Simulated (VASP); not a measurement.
# GeSO in VASP: further runs, part 2 of 2

VASP 6.6.1.

**5. Relaxation of cell and atoms, r2SCAN**

This run uses another cell than the first one.

Input file POSCAR:

```
GeSO
1.0
    3.1187156318      0.0000000000      0.0000000000
   -1.5593578159      2.7008869643      0.0000000000
    0.0000000000      0.0000000000     29.0143240024
Ge O S
1 1 1
Direct
    0.3333333333      0.6666666667      0.3167606862
    0.6666666667      0.3333333333      0.3529237531
    0.6666666667      0.3333333333      0.2608904036
```

Input file INCAR.step1:

```
SYSTEM = GeSO
PREC = Accurate ; ENCUT = 770
ISMEAR = -1 ; SIGMA = 0.02
LREAL = .False. ; LASPH = .True.
NELM = 120 ; LDIPOL = .True.
IDIPOL = 3 ; DIPOL = 0.5 0.5 0.310
GGA = PE ; ALGO = Normal
EDIFF = 1E-5 ; LWAVE = .True.
LCHARG = .False. ; GGA_COMPAT = .False.
IBRION = 2 ; ISIF = 3
EDIFFG = -0.005 ; NELMIN = 4
NSW = 100 ; NELMDL = -8
LATTICE_CONSTRAINTS = .TRUE. .TRUE. .FALSE.
```

Input file INCAR.step2:

```
SYSTEM = GeSO
PREC = Accurate ; ENCUT = 770
EDIFF = 1E-7 ; ISMEAR = -1
SIGMA = 0.02 ; LREAL = .False.
LASPH = .True. ; NELM = 120
ALGO = Normal ; ISIF = 3
LWAVE = .False. ; LCHARG = .False.
LDIPOL = .True. ; IDIPOL = 3
DIPOL = 0.5 0.5 0.310 ; METAGGA = R2SCAN
LMIXTAU = .True. ; IBRION = 2
NSW = 80 ; EDIFFG = -0.005
ISTART = 1 ; GGA_COMPAT = .False.
NELMIN = 4 ; LATTICE_CONSTRAINTS = .TRUE. .TRUE. .FALSE.
```

Input file KPOINTS:

```
Automatic mesh
0
Gamma
  12 12 1
  0 0 0
```

Potentials or basis: VASP PAW PBE potentials, release 64 (Ge_d, O, S).

Started as:

```
cat potpaw_PBE.64/Ge_d/POTCAR potpaw_PBE.64/O/POTCAR potpaw_PBE.64/S/POTCAR > POTCAR
cp INCAR.step1 INCAR
mpirun -np 1 vasp_std > vasp.out
cp INCAR.step2 INCAR
mpirun -np 1 vasp_std > vasp.out
```

OUTCAR:

```text
SYSTEM = GeSO
   PREC = Accurate
   ENCUT = 770
   EDIFF = 1E-7
   ISMEAR = -1
   LREAL = .False.
   LASPH = .True.
   NELM = 120
   ISIF = 3
   METAGGA = R2SCAN
   IBRION = 2
   NSW = 80
   EDIFFG = -0.005
   ISTART = 1
   NELMIN = 4

 ion  position               nearest neighbor table
   1  0.333  0.667  0.317-   2 2.08   2 2.08   2 2.08   3 2.42   3 2.42   3 2.42
   2  0.667  0.333  0.353-   1 2.08   1 2.08   1 2.08
   3  0.667  0.333  0.261-   1 2.42   1 2.42   1 2.42

  LATTYP: Found a hexagonal cell.
 ALAT       =     3.1187156318
 C/A-ratio  =     9.3032925819

  Lattice vectors:

 A1 = (   3.1187156318,   0.0000000000,   0.0000000000)
 A2 = (  -1.5593578159,   2.7008869643,   0.0000000000)
 A3 = (   0.0000000000,   0.0000000000,  29.0143240024)

Analysis of symmetry for initial positions (statically):
=====================================================================
 Subroutine PRICEL returns:
 Original cell was already a primitive cell.

 Routine SETGRP: Setting up the symmetry group for a
 hexagonal supercell.

 Subroutine GETGRP returns: Found  6 space group operations
 (whereof  6 operations were pure point group operations)
 out of a pool of 24 trial point group operations.

The static configuration has the point symmetry C_3v.

Analysis of symmetry for dynamics (positions and initial velocities):
=====================================================================
 Subroutine PRICEL returns:
 Original cell was already a primitive cell.

 Routine SETGRP: Setting up the symmetry group for a
 hexagonal supercell.

[... 139 lines left out ...]

 number of electron      26.0000003 magnetization

 Free energy of the ion-electron system (eV)
  ---------------------------------------------------
  ext. energy  EPLUGINS =         0.00000000
  ---------------------------------------------------
  free energy    TOTEN  =       -28.43787225 eV

  energy without entropy =      -28.43572492  energy(sigma->0) =      -28.43679859

------------------------ aborting loop because EDIFF is reached ----------------------------------------

  FORCE on cell =-STRESS in cart. coord.  units (eV):
  Direction    XX          YY          ZZ          XY          YZ          ZX
  --------------------------------------------------------------------------------------
  -------------------------------------------------------------------------------------
  Total       -0.9491533     -0.9491533     -1.3382549      0.0000000      0.0000000     -0.0000000
  in kB       -6.2223194     -6.2223194     -8.7731343      0.0000000      0.0000000     -0.0000000
  external PRESSURE =      -7.0725910 kB  Pullay stress =       0.0000000 kB
[... 92 lines left out ...]
  FREE ENERGIE OF THE ION-ELECTRON SYSTEM (eV)
  ---------------------------------------------------
  free  energy   TOTEN  =       -28.4593688651 eV

  energy  without entropy=      -28.4574142282  energy(sigma->0) =      -28.45839155

[... ionic steps 4 to 7 ...]

--------------------------------------- Ionic step        8  -------------------------------------------

 number of electron      26.0000002 magnetization

------------------------ aborting loop because EDIFF is reached ----------------------------------------
[... 69 lines left out ...]
--------------------------------------- Ionic step       10  -------------------------------------------

 number of electron      26.0000002 magnetization

 dipolmoment           0.000000      0.000000      0.055839 electrons x Angstroem

 Free energy of the ion-electron system (eV)
  ---------------------------------------------------
  ext. energy  EPLUGINS =         0.00000000
  ---------------------------------------------------
  free energy    TOTEN  =       -28.46283911 eV

  energy without entropy =      -28.46198693  energy(sigma->0) =      -28.46241302

 E-fermi :  -3.6804     XC(G=0):  -2.3157

 val. band max:       -3.8022028606   @ k =   0.0833  -0.0000   0.0000
 cond. band min:      -3.6457613661   @ k =   0.0833  -0.0000   0.0000
 fundamental gap:      0.1564414945
 Fermi energy:        -3.6804334673

 k-point     1 :       0.0000    0.0000    0.0000
  band No.  band energies     occupation
      1     -30.6632      2.00000
      2     -30.6632      2.00000
      3     -30.5872      2.00000
      4     -30.5701      2.00000
      5     -30.5701      2.00000
      6     -25.0804      2.00000
[... 359 lines left out ...]
      6     -23.7144      2.00000
[... 9 lines left out ...]
     16       3.2174      0.00000
     17       4.2882      0.00000

------------------------ aborting loop because EDIFF is reached ----------------------------------------

 vacuum level on the upper side and lower side of the slab       (xc-potential included)         0.590        -0.609

  FORCE on cell =-STRESS in cart. coord.  units (eV):
  Direction    XX          YY          ZZ          XY          YZ          ZX
  --------------------------------------------------------------------------------------
  -------------------------------------------------------------------------------------
  Total        0.0010943      0.0010943     -0.0347482     -0.0000000      0.0000000     -0.0000000
  in kB        0.0073093      0.0073093     -0.2321065     -0.0000000      0.0000000     -0.0000000
  external PRESSURE =      -0.0724960 kB  Pullay stress =       0.0000000 kB
[... 18 lines left out ...]
  FREE ENERGIE OF THE ION-ELECTRON SYSTEM (eV)
  ---------------------------------------------------
  free  energy   TOTEN  =       -28.4628391066 eV

  energy  without entropy=      -28.4619869310  energy(sigma->0) =      -28.46241302

 reached required accuracy - stopping structural energy minimisation

 vacuum level on the upper side and lower side of the slab         2.755         1.535
```

OUTCAR.step1:

```text
SYSTEM = GeSO
   PREC = Accurate
   ENCUT = 770
   ISMEAR = -1
   LREAL = .False.
[... 862 lines left out ...]
  Total       -0.0008027     -0.0008027     -0.0366538      0.0000000     -0.0000000      0.0000000
  in kB       -0.0052565     -0.0052565     -0.2400154      0.0000000     -0.0000000      0.0000000
  external PRESSURE =      -0.0835094 kB  Pullay stress =       0.0000000 kB
[... 18 lines left out ...]
  FREE ENERGIE OF THE ION-ELECTRON SYSTEM (eV)
  ---------------------------------------------------
  free  energy   TOTEN  =       -14.2169566847 eV

  energy  without entropy=      -14.2160408410  energy(sigma->0) =      -14.21649876

 reached required accuracy - stopping structural energy minimisation

 vacuum level on the upper side and lower side of the slab         2.668         1.484
```

Wall time 78 min (1 thread of Intel Xeon 6975P-C (Granite Rapids), shared host); peak memory 0.75 GiB.

What came out:

```
Free energy                           : -28.4628 eV
Relaxed cell                          : a = 3.090 Å, b = 3.090 Å, c = 29.014 Å, α = 90.00°, β = 90.00°, γ = 120.00°
Space group after relaxing (to 0.1 Å) : P3m1 (No. 156)
Energy gained by relaxing             : 8.3 meV/atom
Ionic steps                           : 10
Band gap on the k mesh                : zero (bands 13 and 14 overlap by 0.02 eV)
```

The path:
| step | energy change (eV) | largest force (eV/Å) | pressure (GPa) | volume (Å³) |
| --- | --- | --- | --- | --- |
| 1 | 0.0000 | 0.5670 | -0.71 | 244.40 |
| 2 | -0.0199 | 0.2127 | 0.25 | 236.99 |
| 3 | -0.0215 | 0.2172 | 0.03 | 238.54 |
| 4 | -0.0249 | 0.0338 | 0.04 | 239.50 |
| 5 | -0.0249 | 0.0337 | 0.04 | 239.52 |
| 6 | -0.0249 | 0.0118 | -0.03 | 240.03 |
| 7 | -0.0250 | 0.0094 | 0.00 | 239.83 |
| 8 | -0.0250 | 0.0057 | -0.01 | 239.88 |
| 9 | -0.0250 | 0.0057 | -0.01 | 239.88 |
| 10 | -0.0250 | 0.0011 | -0.01 | 239.86 |

Final structure:
```cif
data_structure
_symmetry_space_group_name_H-M 'P 1'
_symmetry_Int_Tables_number 1
_cell_length_a 3.0896
_cell_length_b 3.0896
_cell_length_c 29.0143
_cell_angle_alpha 90.000
_cell_angle_beta 90.000
_cell_angle_gamma 120.000
_cell_volume 239.86
loop_
_atom_site_label
_atom_site_type_symbol
_atom_site_fract_x
_atom_site_fract_y
_atom_site_fract_z
_atom_site_occupancy
Ge1 Ge 0.33333 0.66667 0.31609 1
O1 O 0.66667 0.33333 0.35245 1
S1 S 0.66667 0.33333 0.26203 1
```

Caveat: the relaxation moved the vacuum too, so the length across it says nothing of the material; the PAW data sets were made with another functional, which shifts forces and pressure a little.

**6. The runs side by side**

```tsv
level	potentials or basis	cell	cutoff (eV)	gap on the mesh (eV)	relaxed volume (Å³/atom)
PBE	VASP PAW PBE potentials, release 64 (Ge_d, O, S)	relaxed from a = 2.670, b = 2.670, c = 18.000 Å, angles 90.0, 90.0, 120.0°, 3 atoms, atomic positions A	700	none	50.61
PBEsol	VASP PAW PBE potentials, release 64 (Ge_d, O, S)	relaxed from a = 3.119, b = 3.119, c = 29.014 Å, angles 90.0, 90.0, 120.0°, 3 atoms, atomic positions B	700	none	79.22
LDA	VASP PAW LDA potentials, release 64 (Ge_d, O, S)	relaxed from a = 3.119, b = 3.119, c = 29.014 Å, angles 90.0, 90.0, 120.0°, 3 atoms, atomic positions B	700	none	77.97
r2SCAN	VASP PAW PBE potentials, release 64 (Ge_d, O, S)	relaxed from a = 3.119, b = 3.119, c = 29.014 Å, angles 90.0, 90.0, 120.0°, 3 atoms, atomic positions B	770	none	79.95
```

Alike in all rows: task relaxation of cell and atoms; no spin polarisation; k mesh 12 × 12 × 1; smearing fermi-dirac 0.02 eV.

Caveats: the relaxation moved the vacuum too, so the length across it says nothing of the material; the PAW data sets were made with another functional, which shifts forces and pressure a little (at least some runs); the volume moved by over 15 % at a fixed basis, so the end points are rough (at least some runs).

Total energies depend on the potentials used, so only differences within one code and one set of settings carry meaning.

The gap in the log of VASP goes by the Fermi energy; the results here count the filled bands.